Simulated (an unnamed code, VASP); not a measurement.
**One calculation of SiCl3, two programs**

```xyz
4
Lattice="15.0000 0.0000 0.0000 0.0000 15.5000 0.0000 0.0000 0.0000 16.0000" Properties=species:S:1:pos:R:3 pbc="T T T"
Si    7.5223    7.7330    7.4864
Cl    9.3947    7.7625    8.1521
Cl    6.5615    9.3983    8.2045
Cl    6.5216    6.1062    8.1569
```

Alike in both runs: task relaxation of the atoms; functional PBE; dispersion D3(BJ); k mesh 1 × 1 × 1; occupations gaussian, width 0.005 eV; collinear spin.

|  | VASP | unnamed code |
| --- | --- | --- |
| version | VASP 6.6.1 | unnamed code |
| potentials or method | VASP PAW PBE potentials, release 64 (Si, Cl) | scalar-relativistic, plane waves, PAW |
| plane-wave cutoff (eV) | 520 | 420 |
| valence electrons in the cell | 25 | 25 |

```csv
,VASP,unnamed code,unnamed code less VASP
"gap on the k mesh at the Fermi level, each at its own relaxed structure (eV)",1.57,1.52,-0.043
net moment per atom (μB),0.25,0.25,0.000
size of the moment on the site where the two differ most (μB),0.27,0.20,-0.072
```

Site moments also hang on the region over which each program counts them.
